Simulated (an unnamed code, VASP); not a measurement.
# SiI in VASP and in the unnamed code

```
CELL_PARAMETERS angstrom
0.00000 3.34733 3.34733
3.34733 0.00000 3.34733
3.34733 3.34733 0.00000
ATOMIC_POSITIONS crystal
Si 0.00000 0.00000 0.00000
I 0.25000 0.25000 0.25000
```

Alike in both runs: functional LDA; k mesh 8 × 8 × 8; no spin polarisation.

The unnamed code relaxed the structure, and its values are those at the end. VASP's run is a single point on that final structure, the one shown.

```csv
,VASP,unnamed code
version,VASP 6.6.1,unnamed code
potentials or method,"VASP PAW LDA potentials, release 64 (Si, I), cutoff 500 eV",PAW plane waves
occupations,"fermi-dirac, width 0.1 eV",fermi-dirac
valence electrons in the cell,11,21
```

|  | VASP | unnamed code | unnamed code less VASP |
| --- | --- | --- | --- |
| gap on the k mesh at the Fermi level (eV) | none | none | - |
| pressure (GPa) | 0.0 | 0.0 | -0.01 |

LDA's correlation is that of Perdew and Zunger in VASP and of Perdew and Wang (1992) in the unnamed code. A gap of «none» marks a metal or a gap that the smearing closes. VASP's potentials hold 11 valence electrons a cell and the unnamed code's 21, so a difference there can come from the potentials and not from the codes.

Spin-orbit coupling is off throughout.
